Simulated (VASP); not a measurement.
Wanted: the native input for a VASP 6.6.1 run.

* Task: single point
* Functional: r2SCAN
* Potentials or basis: VASP PAW PBE potentials, release 64 (O, Be, H)
* Cutoff: 520 eV
* k mesh: 5 × 5 × 3
* Occupations: fermi-dirac, width 0.1 eV
* Spin: no spin polarisation
* Dipole correction: no
* Further INCAR settings: ALGO = Normal; EDIFF = 1e-06; NBANDS = 25

Crystal: Be2H3O.

```
CELL_PARAMETERS angstrom
3.88319 2.34484 0.00000
3.88319 -2.34484 0.00000
0.00000 0.00000 -5.19839
ATOMIC_POSITIONS crystal
O 0.40214 0.59786 0.16325
O 0.59786 0.40214 0.66325
Be 0.90266 0.09734 0.76951
Be 0.09734 0.90266 0.26951
Be 0.35619 0.64381 0.86446
Be 0.64381 0.35619 0.36446
H 0.88602 0.11398 0.06434
H 0.11398 0.88602 0.56434
H 0.23902 0.04895 0.81477
H 0.76098 0.95105 0.31477
H 0.95105 0.76098 0.81477
H 0.04895 0.23902 0.31477
```

The input as run:

POSCAR

```
Be2H3O
1.0
    3.8831906625      2.3448367759      0.0000000000
    3.8831906625     -2.3448367759      0.0000000000
    0.0000000000      0.0000000000     -5.1983862861
O Be H
2 4 6
Direct
    0.4021447999      0.5978552001      0.1632473532
    0.5978552001      0.4021447999      0.6632473532
   -0.0973369181      1.0973369181      0.7695114243
    1.0973369181     -0.0973369181      0.2695114243
    0.3561861474      0.6438138526     -0.1355413054
    0.6438138526      0.3561861474      0.3644586946
    0.8860157000      0.1139843000      1.0643404337
    0.1139843000      0.8860157000      0.5643404337
    0.2390175723      0.0489539788      0.8147710471
    0.7609824277      0.9510460212      0.3147710471
    0.9510460212      0.7609824277      0.8147710471
    0.0489539788      0.2390175723      0.3147710471
```

INCAR.step1

```
SYSTEM = Be2H3O
  PREC = Accurate
  ENCUT = 520
  ISMEAR = -1
  SIGMA = 0.1
  LREAL = .False.
  LASPH = .True.
  NELM = 60
  NBANDS = 25
  GGA = PE
  ALGO = Normal
  EDIFF = 1E-4
  LWAVE = .True.
  LCHARG = .False.
```

INCAR.step2

```
SYSTEM = Be2H3O
  PREC = Accurate
  ENCUT = 520
  EDIFF = 1E-6
  ISMEAR = -1
  SIGMA = 0.1
  LREAL = .False.
  LASPH = .True.
  NELM = 60
  ALGO = Normal
  ISIF = 2
  LWAVE = .False.
  LCHARG = .False.
  METAGGA = R2SCAN
  LMIXTAU = .True.
  NBANDS = 25
  ISTART = 1
```

KPOINTS

```
regular mesh
0
Gamma
  5 5 3
  0 0 0
```

Potentials or basis: VASP PAW PBE potentials, release 64 (O, Be, H).

Command:

```console
$ cat potpaw_PBE.64/O/POTCAR potpaw_PBE.64/Be/POTCAR potpaw_PBE.64/H/POTCAR > POTCAR
$ cp INCAR.step1 INCAR
$ mpirun -np 1 vasp_std > vasp.out
$ cp INCAR.step2 INCAR
$ mpirun -np 1 vasp_std > vasp.out
```

It gave:

```
Pressure               : -0.1 GPa
Largest force          : 0.089 eV/Å
Band gap on the k mesh : 1.52 eV (least direct gap 1.67 eV)
```

Caveat: the PAW data sets were made with another functional, which shifts forces and pressure a little.

It took 2.2 min on 1 thread of AMD EPYC 9R14 (Zen 4), with other jobs on the host, peak memory 0.2 GiB.
